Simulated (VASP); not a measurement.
Set up this calculation in VASP 6.6.1, as the native input.

| Property | Result |
| --- | --- |
| Task | single point |
| Functional | PBE |
| Potentials or basis | VASP PAW PBE potentials, release 64 (Zn, Cd, Se, S) |
| Cutoff | 500 eV |
| k mesh | 3 × 3 × 3 |
| Occupations | gaussian, width 0.15 eV |
| Spin | no spin polarisation |
| Dipole correction | no |
| Further INCAR settings | ALGO = Normal; EDIFF = 1e-06; NBANDS = 46 |

The structure of ZnCd3Se3S lies in POSCAR:

```
ZnCd3Se3S
1.0
   -2.7963789968      2.7963789968      5.6010752475
    2.7963789968     -2.7963789968      5.6010752475
    2.7963789968      2.7963789968     -5.6010752475
Zn Cd Se S
1 3 3 1
Direct
    0.4765307608      0.4765307608      0.0000000000
   -0.0008807619     -0.0008807619      0.0000000000
    0.2385497545      0.7385497545      0.5000000000
    0.7385497545      0.2385497545      0.5000000000
    0.7152177545      0.7152177545      0.0000000000
    0.9872887173      0.4872887173      0.5000000000
    0.4872887173      0.9872887173      0.5000000000
    0.2552075132      0.2552075132      0.0000000000
```

The cell was generated, and may not be a known phase.

One way to write it, as run:

INCAR

```
PREC = Accurate ; ENCUT = 500
EDIFF = 1E-6 ; ISMEAR = 0
SIGMA = 0.15 ; LREAL = F
LASPH = T ; NELM = 120
ALGO = Normal ; ISIF = 2
LWAVE = F ; LCHARG = T
GGA = PE ; LELF = T
LVHAR = T ; NBANDS = 46
GGA_COMPAT = F
```

KPOINTS

```
Automatic mesh
0
Gamma
  3 3 3
```

Potentials or basis: VASP PAW PBE potentials, release 64 (Zn, Cd, Se, S).

The run is started by

```bash
$ cat potpaw_PBE.64/Zn/POTCAR potpaw_PBE.64/Cd/POTCAR potpaw_PBE.64/Se/POTCAR potpaw_PBE.64/S/POTCAR > POTCAR
$ mpirun -np 1 vasp_std > vasp.out
```

It gave:

- Pressure: 0.5 GPa
- Largest force: 0.047 eV/Å
- Band gap on the k mesh: zero (bands 36 and 37 overlap by 0.29 eV)

Caveat: the k points lie up to 0.42 Å⁻¹ apart; semilocal functionals underestimate gaps, and a narrow one can read as zero.

It took 91 s on 1 thread of Intel Xeon 8481C (shared host), peak memory 0.37 GiB.
